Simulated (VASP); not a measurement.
MgCd7O8:

```xyz
64
Lattice="9.2669 0.0000 0.0000 0.0000 9.2669 0.0000 0.0000 0.0000 9.2669" Properties=species:S:1:pos:R:3 pbc="T T T"
O     2.3229    9.2477    9.2655
O     2.3141    0.0055    4.6711
O     2.3621    4.6349    0.0184
O     2.2903    4.6312    4.6398
O     6.9595    0.0067    0.0224
O     6.9173    9.2535    4.6524
O     6.9608    4.6496    9.2631
O     6.9610    4.5935    4.5925
O     9.2363    2.3062    0.0021
O     0.0245    2.3302    4.6085
O     0.0188    6.9542    9.2518
O     0.0016    6.9616    4.6411
O     4.6688    2.3080    0.0131
O     4.6029    2.2962    4.6233
O     4.6388    6.9515    9.2551
O     4.6727    6.9356    4.6201
O     0.0023    0.0282    2.3262
O     0.0037    0.0064    6.9288
O     9.2389    4.6394    2.3227
O     9.2392    4.6228    6.9482
O     4.6217    9.2483    2.3132
O     4.6299    0.0093    6.9528
O     4.6405    4.5989    2.3254
O     4.6399    4.6699    6.9539
O     2.3013    2.3603    2.3148
O     2.3135    2.3129    6.9333
O     2.2977    6.9597    2.2869
O     2.3605    6.9175    6.9554
O     6.9645    2.3222    2.3406
O     6.9438    2.3200    6.9328
O     6.9630    6.9212    2.3324
O     6.9637    6.9493    6.9405
Cd    0.0053    0.0029    0.0091
Cd    9.2645    4.6660    0.0109
Cd    9.2551    4.6399    4.6417
Cd    4.6205    0.0078    9.2495
Cd    4.5865    0.0188    4.6108
Cd    4.6383    4.6231    9.2498
Cd    4.6444    4.6268    4.6548
Cd    2.3284    2.3024    0.0025
Cd    2.3139    2.3265    4.6087
Cd    2.3086    6.9616    9.2448
Cd    6.9671    2.2846    9.2489
Cd    6.9342    2.3206    4.6348
Cd    6.9460    6.9586    0.0084
Cd    6.9702    6.9787    4.5992
Cd    2.3210    0.0199    6.9544
Cd    2.3461    4.6402    2.2789
Cd    2.3137    4.6248    6.9291
Cd    6.9823    0.0183    2.3468
Cd    6.9749    9.2286    6.9687
Cd    6.9317    4.6313    2.2975
Cd    6.9590    4.6423    6.9177
Cd    9.2473    2.3491    2.3097
Cd    9.2654    2.2846    6.9252
Cd    0.0094    6.9379    6.9652
Cd    4.6270    2.3136    2.3551
Cd    4.6154    2.3179    7.0017
Cd    4.6297    6.9609    2.2906
Cd    4.6505    6.9451    6.9510
Mg    0.0187    0.0177    4.6569
Mg    2.3046    6.9469    4.6241
Mg    2.2857    0.0287    2.3166
Mg    0.0553    6.9512    2.3131
```

- Program: VASP 6.6.1
- Task: relaxation of volume and atoms at fixed shape
- Functional: PBEsol
- Potentials or basis: VASP PAW PBE potentials, release 64 (O, Cd, Mg)
- Cutoff: 600 eV
- k mesh: 1 × 1 × 1, shifted
- Occupations: fermi-dirac, width 0.05 eV
- Spin: no spin polarisation

At the start: pressure 3.6 GPa; volume 12.43 Å³/atom.

Q: How do energy, volume and symmetry change on relaxing?

A: Over 12 steps the energy falls by 32.3 meV/atom and the volume is 12.62 Å³/atom (+1.5 %); space group Cm (No. 8, to 0.1 Å) before, P-43m (No. 215, to 0.1 Å).

Step by step:
```csv
step,energy change (eV),largest force (eV/Å),pressure (GPa),volume (Å³)
1,0.0000,2.0096,3.58,795.79
2,-1.1403,0.8316,-3.01,828.20
3,-1.1417,0.7997,-3.20,829.24
4,-1.7851,0.5040,-0.71,812.29
5,-1.8505,0.5560,0.53,804.91
6,-1.9895,0.3218,0.21,806.40
7,-2.0456,0.1289,-0.08,808.10
8,-2.0592,0.0564,0.11,807.15
9,-2.0608,0.0547,0.20,806.66
10,-2.0628,0.0355,-0.24,809.11
11,-2.0632,0.0350,-0.12,808.44
12,-2.0647,0.0279,-0.03,807.93
```

Final structure:
```xyz
64
Lattice="9.3137 0.0000 0.0000 0.0000 9.3137 0.0000 0.0000 0.0000 9.3137" Properties=species:S:1:pos:R:3 pbc="T T T"
O     2.3138    9.3003    0.1413
O     2.2155    9.1996    4.5423
O     2.3324    4.6685    0.0060
O     2.3115    4.8080    4.6372
O     6.9998    9.3109    0.0136
O     7.1236    9.2984    4.6427
O     6.9914    4.6592    9.3116
O     6.9976    4.6639    4.6499
O     0.0019    2.3201    0.0089
O     0.0146    2.1847    4.6393
O     0.0239    7.0047    0.1378
O     0.1177    7.1046    4.5402
O     4.6593    2.3260    0.0037
O     4.6399    2.3188    4.6562
O     4.6526    6.9865    0.0079
O     4.5164    6.9993    4.6359
O     0.1178    9.2023    2.4460
O     0.0176    9.2988    6.8355
O     0.0175    4.8088    2.3397
O     0.0033    4.6662    6.9712
O     4.5043    9.2991    2.3438
O     4.6481    9.3102    6.9784
O     4.6486    4.6669    2.3271
O     4.6593    4.6583    6.9808
O     2.3100    2.1889    2.3420
O     2.3274    2.3187    6.9740
O     2.2140    7.1048    2.4399
O     2.3199    7.0007    6.8359
O     6.9956    2.3180    2.3307
O     6.9855    2.3244    6.9823
O     7.1384    7.0029    2.3404
O     7.0019    6.9851    6.9716
Cd    0.0184    9.3004    0.0402
Cd    0.0067    4.6791    0.0152
Cd    0.0160    4.6974    4.6363
Cd    4.6409    9.3110    0.0219
Cd    4.6142    9.2969    4.6416
Cd    4.6593    4.6582    9.3127
Cd    4.6382    4.6766    4.6516
Cd    2.3289    2.3111    0.0180
Cd    2.3092    2.2918    4.6396
Cd    2.3187    7.0033    0.0332
Cd    6.9886    2.3257    0.0022
Cd    7.0010    2.3076    4.6541
Cd    7.0116    6.9871    0.0169
Cd    7.0302    7.0007    4.6368
Cd    2.3141    9.2976    6.9478
Cd    2.3138    4.7005    2.3399
Cd    2.3300    4.6762    6.9612
Cd    7.0292    9.2985    2.3469
Cd    7.0071    9.3090    6.9676
Cd    7.0066    4.6787    2.3265
Cd    6.9897    4.6568    6.9781
Cd    0.0149    2.2954    2.3435
Cd    0.0017    2.3080    6.9638
Cd    0.0224    7.0016    6.9445
Cd    4.6362    2.3085    2.3320
Cd    4.6547    2.3253    6.9851
Cd    4.6181    7.0034    2.3412
Cd    4.6449    6.9860    6.9612
Mg    0.0562    9.2645    4.6070
Mg    2.2788    7.0376    4.6026
Mg    2.2770    9.2645    2.3798
Mg    0.0564    7.0404    2.3782
```

Caveat: the PAW data sets were made with another functional, which shifts forces and pressure a little.

The PBEsol cell relaxation behind this (64 atoms in its input) took 27 min of wall time on one NVIDIA H100 GPU, with one MPI rank of AMD EPYC 7R13 (Zen 3). The command was `mpirun -np 1 vasp_std > vasp.out`. The host and GPU were shared, so the time is rough.
